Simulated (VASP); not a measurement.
ZnS: single point with HSE06

The system is ZnS.

```
Zn S
1.0
     3.80545    0.00000    0.00000
    -1.90273    3.29562    0.00000
     0.00000    0.00000    6.24399
Zn S
2 2
Direct
  0.33333 0.66667 0.00034
  0.66667 0.33333 0.50034
  0.33333 0.66667 0.37466
  0.66667 0.33333 0.87466
```

```
Program             : VASP 6.6.1
Task                : single point
Functional          : HSE06
Potentials or basis : VASP PAW PBE potentials, release 64 (Zn, S)
Cutoff              : 520 eV
k mesh              : 6 × 6 × 4
Occupations         : gaussian, width 0.01 eV
Spin                : no spin polarisation
```

| Property | Result |
| --- | --- |
| Pressure | 1.6 GPa |
| Band gap on the k mesh | 3.43 eV |

Stress tensor (GPa, compression positive):
```
1.65 0.00 0.00
0.00 1.65 0.00
0.00 0.00 1.52
```

Levels at points of the mesh, in eV from the valence-band top:
```csv
k point,band 16,band 17,band 18,band 19,band 20,band 21
"(0.00, 0.00, 0.00)",-0.08,0.00,0.00,3.43,4.33,7.58
"(0.50, 0.00, 0.00)",-2.39,-1.80,-0.95,4.77,5.54,6.17
"(0.00, 0.00, 0.50)",-0.50,-0.50,-0.50,4.83,4.83,8.04
"(0.50, 0.00, 0.50)",-1.74,-1.72,-1.72,4.67,4.67,6.40
```

It took 42 min on 4 MPI ranks on AMD EPYC 9R45 96-Core Processor (Zen 5), on a shared host, peak memory 0.33 GiB a rank.

Caveat: the PAW data sets were made with another functional, which shifts forces and pressure a little.
